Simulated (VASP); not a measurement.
Write the native input for VASP 6.6.1 that does the following.

```
Task                               : single point
Functional                         : HSE06
Potentials or basis                : VASP PAW PBE potentials, release 64 (Cd)
Cutoff                             : 520 eV
k mesh                             : 9 × 9 × 4
Occupations                        : fermi-dirac, width 0.05 eV
Spin                               : no spin polarisation
Dipole correction                  : no
Grid for exact exchange (PRECFOCK) : Normal
Further INCAR settings             : ALGO = Normal; EDIFF = 1e-07; NBANDS = 19
Share of exact exchange            : 0.25
Screening parameter                : 0.2079 1/Å
```

Cd:

```
Cd
1.0
     3.00904    0.00000    0.00000
    -1.50452    2.60590    0.00000
     0.00000    0.00000    5.84457
Cd
2
Direct
  0.33333 0.66667 0.25000
  0.66667 0.33333 0.75000
```

The input as run:

POSCAR

```
Cd
1.0
    3.0090386044      0.0000000000      0.0000000000
   -1.5045193022      2.6059038723      0.0000000000
    0.0000000000      0.0000000000      5.8445685532
Cd
2
Direct
    0.3333333333      0.6666666667      0.2500000000
    0.6666666667      0.3333333333      0.7500000000
```

INCAR.step1

```
ALGO     = Normal         # electronic algorithm
EDIFF    = 1E-5           # SCF threshold, eV
ENCUT    = 520            # plane-wave cutoff, eV
GGA      = PE             # functional
ISIF     = 2              # what is computed and relaxed
ISMEAR   = -1             # smearing method
KPAR     = 4            
LASPH    = True           # aspherical terms in the spheres
LCHARG   = False          # write CHGCAR
LREAL    = False          # projectors in reciprocal space
LWAVE    = True           # write WAVECAR
NBANDS   = 19             # bands
NELM     = 60             # most SCF steps
PREC     = Accurate       # precision mode
SIGMA    = 0.05           # smearing width, eV
```

INCAR.step2

```
ALGO     = Normal         # electronic algorithm
EDIFF    = 1E-7           # SCF threshold, eV
ENCUT    = 520            # plane-wave cutoff, eV
GGA      = PE             # functional
HFSCREEN = 0.2079         # screening, 1/A
ISIF     = 2              # what is computed and relaxed
ISMEAR   = -1             # smearing method
ISTART   = 1            
KPAR     = 4            
LASPH    = True           # aspherical terms in the spheres
LCHARG   = False          # write CHGCAR
LHFCALC  = True           # exact exchange
LREAL    = False          # projectors in reciprocal space
LWAVE    = False          # write WAVECAR
NBANDS   = 19             # bands
NELM     = 60             # most SCF steps
PREC     = Accurate       # precision mode
PRECFOCK = Normal       
SIGMA    = 0.05           # smearing width, eV
```

KPOINTS

```
k-points
0
Gamma
  9 9 4
```

Potentials or basis: VASP PAW PBE potentials, release 64 (Cd).

The run is started by

```console
$ cat potpaw_PBE.64/Cd/POTCAR > POTCAR
$ cp INCAR.step1 INCAR
$ mpirun -np 4 vasp_std > vasp.out
$ cp INCAR.step2 INCAR
$ mpirun -np 4 vasp_std > vasp.out
```

It gave:

```
Pressure               : -0.6 GPa
Band gap on the k mesh : zero (bands 12 and 13 overlap by 4.47 eV)
```

Caveat: the PAW data sets were made with another functional, which shifts forces and pressure a little.

Wall time 72 min on 4 MPI ranks on Intel(R) Xeon(R) Platinum 8259CL CPU @ 2.50GHz (Skylake/Cascade Lake), with other jobs on the host, peak memory 0.3 GiB a rank.
